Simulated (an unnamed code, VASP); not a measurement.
Ca4As in VASP and in the unnamed code

The input INCAR:

```
SYSTEM = Ca4As
PREC = Accurate ; ENCUT = 600
EDIFF = 1E-7 ; ISMEAR = 0
SIGMA = 0.1 ; LREAL = .False.
LASPH = .True. ; NELM = 60
ALGO = Normal ; ISIF = 3
LWAVE = .False. ; LCHARG = .False.
GGA = PE ; IBRION = 2
NSW = 90 ; EDIFFG = -0.04
```

The input KPOINTS:

```
regular mesh
0
Gamma
  4 4 4
  0 0 0
```

POSCAR

```
Ca4As
1.0
    5.9714866000      0.0000000000      0.0000000000
    0.0000000000      5.9714866000      0.0000000000
    0.0000000000      0.0000000000      5.9714866000
Ca As
4 1
Direct
    0.2500000000      0.2500000000      0.2500000000
    0.7500000000      0.7500000000      0.2500000000
    0.7500000000      0.2500000000      0.7500000000
    0.2500000000      0.7500000000      0.7500000000
    0.0000000000      0.0000000000      0.0000000000
```

Input for the unnamed code:

```yaml
crystal:
  lattice:
    - [5.9714866, 0.0, 0.0]
    - [0.0, 5.9714866, 0.0]
    - [0.0, 0.0, 5.9714866]
  atoms:
    - { symbol: Ca, position: [0.25, 0.25, 0.25] }
    - { symbol: Ca, position: [0.75, 0.75, 0.25] }
    - { symbol: Ca, position: [0.75, 0.25, 0.75] }
    - { symbol: Ca, position: [0.25, 0.75, 0.75] }
    - { symbol: As, position: [0.0, 0.0, 0.0] }
basis:
  ecutwfc: 420
kpoints:
  mp_grid: { grid: [4, 4, 4] }
hamiltonian:
  xc: pbe
scf:
  occupations: { method: gaussian, width: 0.1 }
  lower_state_search: "off"
output:
  forces: true
  stress: true
  eigenvalues: true
relax:
  adjacent_minimum: "off"
  f_tol: 0.04
  max_steps: 70
  cell: { stress_tol: 0.4 }
```

Change from the starting cell: ordered vacancies on the anion sites of cuprite (P-43m, No. 215).

Alike in both runs: task relaxation of cell and atoms; functional PBE; k mesh 4 × 4 × 4; occupations gaussian, width 0.1 eV; no spin polarisation.

|  | VASP | unnamed code |
| --- | --- | --- |
| version | VASP 6.6.1 | unnamed code |
| potentials or method | VASP PAW PBE potentials, release 64 (Ca_sv, As) | scalar-relativistic, plane waves, PAW |
| plane-wave cutoff (eV) | 600 | 420 |
| valence electrons in the cell | 45 | 55 |

```csv
,VASP,unnamed code,unnamed code less VASP
"gap on the k mesh at the Fermi level, each at its own relaxed structure (eV)",none,none,-
relaxed volume (Å³/atom),42.41,42.31,-0.107
relaxed length of the cell vector where the two differ most in proportion (Å),5.963,5.958,-0.0050
```

A gap of «none» marks a metal or a gap that the smearing closes. VASP's potentials hold 45 valence electrons a cell and the unnamed code's 55, so a difference there can come from the potentials and not from the codes.

Time and hardware:

|  | VASP | unnamed code |
| --- | --- | --- |
| wall time | not given | 29 s |
| run on | 1 core | 1 thread |
| processor | Intel Xeon 8259CL | Arm Neoverse V1 |
| launch command | `mpirun -np 1 vasp_std > vasp.out` | `dft run input.yaml --threads 1 --pin off --max-ram 2048MiB --backend cpu --events-out ev --progress --plain --runs-dir out` |

Each run was timed once on a shared host, so it is rough. The unnamed code's time covers its whole relaxation, of 4 steps. The unnamed code was a development build. These times show the scale of the cost.
